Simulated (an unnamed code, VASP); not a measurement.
# Two plane-wave programs on YFeS2

```
S Y Fe
1.0
     0.00000    0.00000    5.00607
     6.45143    0.00000    0.00000
     3.22572    5.36318   -2.50304
S Y Fe
4 2 2
Cartesian
  1.3479 1.1296 3.7807
  8.3293 4.2335 1.2777
  4.5736 4.2335 -1.2777
  5.1036 1.1296 1.2253
  6.4514 2.9998 0.0000
  3.2257 2.3634 2.5030
  0.0000 0.0000 0.0000
  0.0000 0.0000 2.5030
```

Alike in both runs: functional PBEsol; k mesh 4 × 4 × 4; occupations fermi-dirac, width 0.012 eV; no spin polarisation.

The unnamed code relaxed the structure, and its values are those at the end. VASP's run is a single point on that final structure, the one shown.

```csv
,VASP,unnamed code
version,VASP 6.6.1,unnamed code
potentials or method,"VASP PAW PBE potentials, release 64 (S, Y_sv, Fe), cutoff 520 eV",PAW plane waves
valence electrons in the cell,62,78
```

|  | VASP | unnamed code | unnamed code less VASP |
| --- | --- | --- | --- |
| gap on the k mesh at the Fermi level (eV) | none | none | - |
| pressure (GPa) | 0.3 | 0.0 | -0.24 |
| rms of the force components (eV/Å) | 0.034 | 0.001 | -0.0327 |

VASP's potentials were made for PBE, not for PBEsol. A gap of «none» marks a metal or a gap that the smearing closes. VASP's potentials hold 62 valence electrons a cell and the unnamed code's 78, so a difference there can come from the potentials and not from the codes. The unnamed code's warnings: structure snapped to symmetry.
